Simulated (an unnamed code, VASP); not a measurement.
**Ba9Ti8O24 in VASP and in the unnamed code**

```
Ba Ti O
1.0
     7.96820    0.00000    0.00000
     0.00000    5.67410    5.69160
     0.00000   -5.67410    5.69160
Ba Ti O
9 8 24
Direct
  0.99961 0.99604 0.00595
  0.00265 0.98051 0.34984
  0.00020 0.49960 0.00648
  0.00052 0.50080 0.50678
  0.50037 0.99880 0.00659
  0.50024 0.99851 0.50615
  0.50043 0.50115 0.00698
  0.50023 0.50143 0.50648
  0.99801 0.01960 0.66208
  0.25869 0.25462 0.26055
  0.26127 0.26451 0.77046
  0.26201 0.73401 0.24613
  0.25742 0.74455 0.75565
  0.74345 0.25440 0.26041
  0.73766 0.26514 0.76989
  0.73968 0.73462 0.24684
  0.74196 0.74418 0.75611
  0.00003 0.25822 0.23299
  0.23765 0.23880 0.50126
  0.25679 0.49698 0.26231
  0.00058 0.27771 0.78147
  0.26300 0.26194 0.00358
  0.25704 0.50180 0.74861
  0.00025 0.72246 0.22963
  0.24056 0.75935 0.50513
  0.26986 0.99983 0.23176
  0.00020 0.73988 0.77491
  0.26211 0.73777 0.00569
  0.26814 0.00059 0.77828
  0.50056 0.25448 0.26414
  0.76268 0.23920 0.50249
  0.74417 0.49702 0.26294
  0.49994 0.25904 0.74701
  0.73760 0.26183 0.00380
  0.74309 0.50181 0.74898
  0.50055 0.74030 0.26128
  0.76027 0.75951 0.50577
  0.73267 0.99960 0.23293
  0.50001 0.74486 0.74716
  0.73855 0.73779 0.00596
  0.73034 0.00021 0.77909
```

Alike in both runs: functional PBE; k mesh 2 × 2 × 2; occupations gaussian, width 0.02 eV; no spin polarisation.

The unnamed code relaxed the structure, and its values are those at the end. VASP's run is a single point on that final structure, the one shown.

|  | VASP | unnamed code |
| --- | --- | --- |
| version | VASP 6.6.1 | unnamed code |
| potentials or method | VASP PAW PBE potentials, release 64 (Ba_sv, Ti_sv, O) | scalar-relativistic, plane waves, PAW |
| plane-wave cutoff (eV) | 520 | 420 |
| valence electrons in the cell | 330 | 330 |

```csv
,VASP,unnamed code,unnamed code less VASP
rms of the force components (eV/Å),0.073,0.007,-0.0664
```

The functional is the same, so the differences come from potentials, cutoffs and numerics.

The k mesh is coarse, so the values compare programs but aren't converged. Neither program's run includes spin-orbit coupling.

Time and hardware:

- unnamed code: 6.6 min of wall time on 4 threads of an Arm Neoverse V1, started by `dft run input.yaml --threads 4 --pin off --max-ram 10240MiB --backend cpu --events-out ev --progress --plain --runs-dir out`.

Each time is that of a single run on a shared host, so it is rough. The unnamed code's time covers its whole relaxation, of 21 steps. The unnamed code was a development build. These times show the scale of the cost.
